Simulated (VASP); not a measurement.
Write the native input for VASP 6.6.1 that does the following.

- Task: single point
- Functional: PBEsol
- Potentials or basis: VASP PAW PBE potentials, release 64 (Ag)
- Cutoff: 520 eV
- k mesh: 24 × 24 × 6
- Occupations: gaussian, width 0.1 eV
- Spin: no spin polarisation
- Dipole correction: no
- Further INCAR settings: ALGO = Fast; EDIFF = 1e-07; NBANDS = 30

The structure of Ag lies in POSCAR:

```
Ag
1.0
    2.8674622166      0.0000000000      0.0000000000
   -1.4337311083      2.4832951239      0.0000000000
    0.2809524143      0.0000000000      9.3650804762
Ag
4
Direct
    0.0000000000      0.0000000000      0.0000000000
    0.0000000000      0.0000000000      0.5000000000
    0.3333333334      0.6666666667      0.2500000000
    0.6666666666      0.3333333333      0.7500000000
```

This cell differs from its parent crystal: shear of c along a, cell held: +3.0 %, then relaxed in part.

The input as run:

INCAR

```
  ALGO = Fast
  EDIFF = 1E-7
  ENCUT = 520
  GGA = PS
  ISIF = 2
  ISMEAR = 0
  LASPH = True
  LCHARG = False
  LREAL = False
  LWAVE = False
  NBANDS = 30
  NELM = 80
  PREC = Accurate
  SIGMA = 0.1
```

KPOINTS

```
k-points
0
Gamma
  24 24 6
```

Potentials or basis: VASP PAW PBE potentials, release 64 (Ag).

Command:

```sh
$ cat potpaw_PBE.64/Ag/POTCAR > POTCAR
$ mpirun -np 1 vasp_std > vasp.out
```

Results of the run:

- Pressure: -0.2 GPa
- Largest force: 0.007 eV/Å
- Band gap on the k mesh: zero (bands 22 and 23 overlap by 6.55 eV)

Caveat: the cell differs from its parent crystal (shear of c along a, cell held: +3.0 %, then relaxed in part); the PAW data sets were made with another functional, which shifts forces and pressure a little.

It took 13 min on 1 thread of Intel(R) Xeon(R) Platinum 8559C (Emerald Rapids), on a shared host, peak memory 1.2 GiB.
